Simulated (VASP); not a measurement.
# MgSe in VASP: further runs

The runs below take MgSe through single point, with PBE.

Program: VASP 6.6.1. These are calculated values, not measurements. Logs are shortened: lines on timing, memory, paths and dates and some standing lists are left out, and cuts for length are marked.

### Step 1. The cell of the first run

Symmetry: F-43m, No. 216, cubic system. The conventional cell has a = 5.947 Å, b = 5.947 Å, c = 5.947 Å, α = 90.00°, β = 90.00°, γ = 90.00°. Within 3.4 Å of Mg (site symmetry -43m) lie 4 Se at 2.58 Å. Within 3.4 Å of Se (site symmetry -43m) lie 4 Mg at 2.58 Å.

### Step 2. Single point, PBE

The input, INCAR:

```
PREC = Accurate
ENCUT = 600
EDIFF = 1E-6
ISMEAR = 0
SIGMA = 0.01
LREAL = F
LASPH = T
NELM = 120
ALGO = Normal
ISIF = 2
LWAVE = F
LCHARG = T
GGA = PE
LELF = T
LVHAR = T
NBANDS = 11
GGA_COMPAT = F
```

The input, KPOINTS:

```
Automatic mesh
0
Gamma
  4 4 4
```

The input, POSCAR:

```
MgSe
1.0
    0.0000000000      2.9735414862      2.9735414862
    2.9735414862      0.0000000000      2.9735414862
    2.9735414862      2.9735414862      0.0000000000
Mg Se
1 1
Direct
    0.0000000000      0.0000000000      0.0000000000
    0.2500000000      0.2500000000      0.2500000000
```

Potentials or basis: VASP PAW PBE potentials, release 64 (Mg, Se).

The run is started by

```
$ cat potpaw_PBE.64/Mg/POTCAR potpaw_PBE.64/Se/POTCAR > POTCAR
$ mpirun -np 1 vasp_std > vasp.out
```

OUTCAR:

```text
PREC = Accurate
   ENCUT = 600
   EDIFF = 1E-6
   ISMEAR = 0
   LREAL = F
   LASPH = T
   NELM = 120
   ISIF = 2
   GGA = PE

 ion  position               nearest neighbor table
   1  0.000  0.000  0.000-   2 2.58   2 2.58   2 2.58   2 2.58
   2  0.250  0.250  0.250-   1 2.58   1 2.58   1 2.58   1 2.58

  LATTYP: Found a face centered cubic cell.
 ALAT       =     5.9470829724

  Lattice vectors:

 A1 = (   0.0000000000,   2.9735414862,   2.9735414862)
 A2 = (   2.9735414862,   0.0000000000,   2.9735414862)
 A3 = (   2.9735414862,   2.9735414862,   0.0000000000)

Analysis of symmetry for initial positions (statically):
=====================================================================
 Subroutine PRICEL returns:
 Original cell was already a primitive cell.

 Routine SETGRP: Setting up the symmetry group for a
 face centered cubic supercell.

 Subroutine GETGRP returns: Found 24 space group operations
 (whereof 24 operations were pure point group operations)
 out of a pool of 48 trial point group operations.

The static configuration has the point symmetry T_d .

Analysis of symmetry for dynamics (positions and initial velocities):
=====================================================================
 Subroutine PRICEL returns:
 Original cell was already a primitive cell.

 Routine SETGRP: Setting up the symmetry group for a
 face centered cubic supercell.

 Subroutine GETGRP returns: Found 24 space group operations
 (whereof 24 operations were pure point group operations)
 out of a pool of 48 trial point group operations.

The dynamic configuration has the point symmetry T_d .

 Subroutine INISYM returns: Found 24 space group operations
 (whereof 24 operations are pure point group operations),
 and found     1 'primitive' translations

----------------------------------------------------------------------------------------

                                     Primitive cell

  volume of cell :      52.5838

  direct lattice vectors                    reciprocal lattice vectors
     0.000000000  2.973541486  2.973541486    -0.168149663  0.168149663  0.168149663
     2.973541486  0.000000000  2.973541486     0.168149663 -0.168149663  0.168149663
     2.973541486  2.973541486  0.000000000     0.168149663  0.168149663 -0.168149663

  length of vectors
     4.205222698  4.205222698  4.205222698     0.291243760  0.291243760  0.291243760

  position of ions in fractional coordinates (direct lattice)
     0.000000000  0.000000000  0.000000000
     0.250000000  0.250000000  0.250000000

  ion indices of the primitive-cell ions
   primitive index   ion index
                 1           1
                 2           2

----------------------------------------------------------------------------------------

 KPOINTS: Automatic mesh

Automatic generation of k-mesh.
 Grid dimensions read from file:
 generate k-points for:    4    4    4

 Generating k-lattice:

  Cartesian coordinates                     Fractional coordinates (reciprocal lattice)
    -0.042037416  0.042037416  0.042037416     0.250000000  0.000000000  0.000000000
     0.042037416 -0.042037416  0.042037416     0.000000000  0.250000000  0.000000000
     0.042037416  0.042037416 -0.042037416     0.000000000  0.000000000  0.250000000

  Length of vectors
     0.072810940  0.072810940  0.072810940

  Shift w.r.t. Gamma in fractional coordinates (k-lattice)
     0.000000000  0.000000000  0.000000000

 Subroutine IBZKPT returns following result:
 ===========================================

 Found      8 irreducible k-points:

 Following reciprocal coordinates:
            Coordinates               Weight
  0.000000  0.000000  0.000000      1.000000
  0.250000  0.000000  0.000000      8.000000
  0.500000  0.000000  0.000000      4.000000
  0.250000  0.250000  0.000000      6.000000
  0.500000  0.250000  0.000000     24.000000
 -0.250000  0.250000  0.000000     12.000000
  0.500000  0.500000  0.000000      3.000000
 -0.250000  0.500000  0.250000      6.000000
   k-points           NKPTS =      8   k-points in BZ     NKDIM =      8   number of bands    NBANDS=     11
   number of dos      NEDOS =    301   number of ions     NIONS =      2
   total plane-waves  NPLWV =  46656
   dimension x,y,z NGX =    36 NGY =   36 NGZ =   36
   dimension x,y,z NGXF=    72 NGYF=   72 NGZF=   72
   ions per type =               1   1
   NGX,Y,Z   is equivalent  to a cutoff of  14.23, 14.23, 14.23 a.u.
   NGXF,Y,Z  is equivalent  to a cutoff of  28.46, 28.46, 28.46 a.u.
 SYSTEM =  unknown system
   PREC   = accura    normal or accurate (medium, high low for compatibility)
   ISTART =      0    job   : 0-new  1-cont  2-samecut
   ICHARG =      2    charge: 1-file 2-atom 10-const
   ISPIN  =      1    spin polarized calculation?
   LNONCOLLINEAR =      F non collinear calculations
   LSORBIT =      F    spin-orbit coupling
   LASPH  =      T    aspherical Exc in radial PAW
   ENCUT  =  600.0 eV  44.10 Ry    6.64 a.u.   8.40  8.40  8.40*2*pi/ulx,y,z
   NELM   =    120;   NELMIN=  2; NELMDL= -5     # of ELM steps
   EDIFF  = 0.1E-05   stopping-criterion for ELM
   LREAL  =      F    real-space projection
   EDIFFG = 0.1E-04   stopping-criterion for IOM
   NSW    =      0    number of steps for IOM
   IBRION =     -1    ionic relax: 0-MD 1-quasi-New 2-CG
   NFREE  =      0    steps in history (QN), initial steepest desc. (CG)
   ISIF   =      2    stress and relaxation
   ISYM   =      2    0-nonsym 1-usesym 2-fastsym
   POTIM  = 0.5000    time-step for ionic-motion
   TEBEG  =    0.0;   TEEND  =   0.0 temperature during run
   PSTRESS=    0.0 pullay stress
   NELECT =       8.0000    total number of electrons
   NUPDOWN=      -1.0000    fix difference up-down
   EMIN   =  10.00;   EMAX   =-10.00  energy-range for DOS
   EFERMI =   0.00;   METHOD = LEGACY
   ISMEAR =     0;   SIGMA  =   0.01  broadening in eV -4-tet -1-fermi 0-gaus
   EFERMI_NEDOS =   21; number of points for ismear=-14 and -15
   IALGO  =     38    algorithm
   IMIX   =      4    mixing-type and parameters
     AMIX     =   0.40;   BMIX     =  1.00
     AMIX_MAG =   1.60;   BMIX_MAG =  1.00
  volume/ion in A,a.u.               =      26.29       177.43
  Fermi-wavevector in a.u.,A,eV,Ry     =   0.873952  1.651529 10.392018  0.763792
  Thomas-Fermi vector in A             =   1.993415
   LORBIT       =      0    0 simple, 1 ext, 2 COOP (PROOUT), +10 PAW based schemes
   GGA     = PE    functional components
   LHFCALC =     F    Hartree Fock is set to
   AEXX    =    0.0000 exact exchange contribution
   IVDW    =     0    specifies the selected vdW correction
   LEPSILON=     F    determine dielectric tensor
   LRPA    =     F    only Hartree local field effects (RPA)
 non-spin polarized calculation
 Gauss-broadening in eV      SIGMA  =   0.01
  energy-cutoff  :      600.00
  volume of cell :       52.58
 maximum number of plane-waves:      1807
 NGX is ok and might be reduce to    36
   NGX = 17   NGY = 17   NGZ = 17

 number of electron       8.0000000 magnetization

 Free energy of the ion-electron system (eV)
  ---------------------------------------------------
  ext. energy  EPLUGINS =         0.00000000
  ---------------------------------------------------
  free energy    TOTEN  =        -7.49437128 eV

  energy without entropy =       -7.49437128  energy(sigma->0) =       -7.49437128

 E-fermi :   0.7797     XC(G=0):  -8.1750

 val. band max:        0.6838348638   @ k =   0.0000   0.0000   0.0000
 cond. band min:       3.3176460339   @ k =   0.0000   0.0000   0.0000
 fundamental gap:      2.6338111701
 Fermi energy:         0.7797479308

 k-point     1 :       0.0000    0.0000    0.0000
  band No.  band energies     occupation
      1     -10.9144      2.00000
      2       0.6838      2.00000
      3       0.6838      2.00000
      4       0.6838      2.00000
      5       3.3176      0.00000
      6       7.7874      0.00000
      7       7.7874      0.00000
      8       7.7874      0.00000
      9      10.9610      0.00000
     10      10.9610      0.00000
     11      12.3406      0.00000

 k-point     2 :       0.2500    0.0000    0.0000
  band No.  band energies     occupation
      1     -10.6544      2.00000
      2      -1.2889      2.00000
      3       0.4882      2.00000
      4       0.4882      2.00000
      5       4.8528      0.00000
      6       7.8411      0.00000
      7       8.0471      0.00000
      8       8.0471      0.00000
      9      10.4049      0.00000
     10      10.4049      0.00000
     11      11.5549      0.00000

 k-point     3 :       0.5000    0.0000    0.0000
  band No.  band energies     occupation
      1     -10.3565      2.00000
      2      -2.5233      2.00000
      3       0.3175      2.00000
      4       0.3175      2.00000
      5       4.8988      0.00000
      6       7.6062      0.00000
      7       7.6062      0.00000
      8       8.8618      0.00000
      9      12.2499      0.00000
     10      13.4591      0.00000
     11      13.4591      0.00000

 k-point     4 :       0.2500    0.2500    0.0000
  band No.  band energies     occupation
      1     -10.5686      2.00000
      2      -1.2039      2.00000
      3       0.0657      2.00000
      4       0.0657      2.00000
      5       5.2813      0.00000
      6       6.3197      0.00000
      7       8.4427      0.00000
      8       9.3698      0.00000
      9       9.3698      0.00000
     10      11.9624      0.00000
     11      14.8862      0.00000

 k-point     5 :       0.5000    0.2500    0.0000
  band No.  band energies     occupation
      1     -10.2697      2.00000
      2      -2.0799      2.00000
      3      -0.7196      2.00000
      4      -0.0893      2.00000
      5       5.3030      0.00000
      6       7.0568      0.00000
      7       8.4393      0.00000
      8       9.2617      0.00000
      9      11.4269      0.00000
     10      13.3849      0.00000
     11      14.3835      0.00000

 k-point     6 :      -0.2500    0.2500    0.0000
  band No.  band energies     occupation
      1     -10.3686      2.00000
      2      -1.8600      2.00000
      3      -0.7951      2.00000
      4       0.2958      2.00000
      5       6.2010      0.00000
      6       7.0404      0.00000
      7       8.0496      0.00000
      8       8.6445      0.00000
      9       9.9434      0.00000
     10      12.5846      0.00000
     11      13.9948      0.00000

 k-point     7 :       0.5000    0.5000    0.0000
  band No.  band energies     occupation
      1     -10.1743      2.00000
      2      -2.2545      2.00000
      3      -0.4244      2.00000
      4      -0.4244      2.00000
      5       4.1126      0.00000
      6       5.5651      0.00000
      7      11.3931      0.00000
      8      11.9477      0.00000
      9      11.9477      0.00000
     10      14.2418      0.00000
     11      14.2418      0.00000

 k-point     8 :      -0.2500    0.5000    0.2500
  band No.  band energies     occupation
      1     -10.1684      2.00000
      2      -1.7968      2.00000
      3      -1.1923      2.00000
      4      -0.7128      2.00000
      5       5.8825      0.00000
      6       7.8020      0.00000
      7       8.2112      0.00000
      8       8.3867      0.00000
      9      12.1835      0.00000
     10      13.5133      0.00000
     11      14.1646      0.00000

------------------------ aborting loop because EDIFF is reached ----------------------------------------

  FORCE on cell =-STRESS in cart. coord.  units (eV):
  Direction    XX          YY          ZZ          XY          YZ          ZX
  --------------------------------------------------------------------------------------
  -------------------------------------------------------------------------------------
  Total        0.3949525      0.3949525      0.3949525      0.0000000      0.0000000      0.0000000
  in kB       12.0338176     12.0338176     12.0338176      0.0000000      0.0000000      0.0000000
  external PRESSURE =      12.0338176 kB  Pullay stress =       0.0000000 kB

 VOLUME and BASIS-vectors are now :
 -----------------------------------------------------------------------------
  energy-cutoff  :      600.00
  volume of cell :       52.58
      direct lattice vectors                 reciprocal lattice vectors
     0.000000000  2.973541486  2.973541486    -0.168149663  0.168149663  0.168149663
     2.973541486  0.000000000  2.973541486     0.168149663 -0.168149663  0.168149663
     2.973541486  2.973541486  0.000000000     0.168149663  0.168149663 -0.168149663

 POSITION                                       TOTAL-FORCE (eV/Angst)
 -----------------------------------------------------------------------------------
      0.00000      0.00000      0.00000        -0.000000      0.000000     -0.000000
      1.48677      1.48677      1.48677         0.000000      0.000000      0.000000
 -----------------------------------------------------------------------------------
    total drift:                                0.000000      0.000000      0.000000

  FREE ENERGIE OF THE ION-ELECTRON SYSTEM (eV)
  ---------------------------------------------------
  free  energy   TOTEN  =        -7.4943712812 eV

  energy  without entropy=       -7.4943712812  energy(sigma->0) =       -7.49437128
```

Run time: 5.4 s. Hardware: 1 thread of Intel Xeon 6975P-C (Granite Rapids), shared host; peak memory 0.2 GiB.

Results:

```yaml
Free_energy: -7.4944 eV
Pressure: 1.2 GPa
Band_gap_on_the_k_mesh: 2.63 eV, direct
```

Caveat: the k points lie up to 0.46 Å⁻¹ apart.

### Step 3. Single point, PBE (epitaxial 111 strain -2.0%)

The input, INCAR:

```
SYSTEM = MgSe
  PREC = Accurate
  ENCUT = 600
  EDIFF = 1E-6
  ISMEAR = 0
  SIGMA = 0.01
  LREAL = .FALSE.
  LASPH = .TRUE.
  NELM = 120
  ALGO = Normal
  ISIF = 2
  LWAVE = .FALSE.
  LCHARG = .FALSE.
  GGA = PE
  NBANDS = 11
  GGA_COMPAT = .FALSE.
```

The input, KPOINTS:

```
regular mesh
0
G
  4 4 4
  0 0 0
```

The input, POSCAR:

```
MgSe
1.0
    0.0700375597      2.9841082162      2.9841082162
    2.9841082162      0.0700375597      2.9841082162
    2.9841082162      2.9841082162      0.0700375597
Mg Se
1 1
Direct
    0.0022308794      0.0022308794      0.0022308794
    0.2477691206      0.2477691206      0.2477691206
```

Potentials or basis: VASP PAW PBE potentials, release 64 (Mg, Se).

The run is started by

```
$ cat potpaw_PBE.64/Mg/POTCAR potpaw_PBE.64/Se/POTCAR > POTCAR
$ mpirun -np 1 vasp_std > vasp.out
```

Wall time 6.2 s (1 thread of Intel Xeon 6975P-C (Granite Rapids), shared host); peak memory 0.2 GiB.

Results (log left out):

```yaml
Free_energy: -7.4726 eV
Pressure: 2.5 GPa
Largest_force: 0.005 eV/Å
Band_gap_on_the_k_mesh: 2.64 eV, direct
```

Forces on the atoms (eV/Å):
```
Mg   0.003  0.003  0.003
Se  -0.003 -0.003 -0.003
```

Stress tensor (GPa, compression positive):
```
 2.50 -0.60 -0.60
-0.60  2.50 -0.60
-0.60 -0.60  2.50
```

Levels at points of the mesh, in eV from the valence-band top:
```tsv
k point	band 1	band 2	band 3	band 4	band 5	band 6	band 7	band 8
(0.00, 0.00, 0.00)	-11.76	-0.23	0.00	0.00	2.64	6.82	7.24	7.24
(0.50, 0.00, 0.00)	-11.15	-3.36	-0.56	-0.43	4.16	6.71	6.92	8.17
(0.50, 0.50, 0.00)	-10.97	-3.09	-1.32	-1.12	3.30	4.85	10.73	11.37
(0.50, 0.50, 0.50)	-11.22	-3.45	-0.33	-0.33	4.38	7.07	7.07	8.19
```

Caveat: the k points lie up to 0.47 Å⁻¹ apart; the cell differs from its parent crystal (epitaxial 111 strain -2.0%).
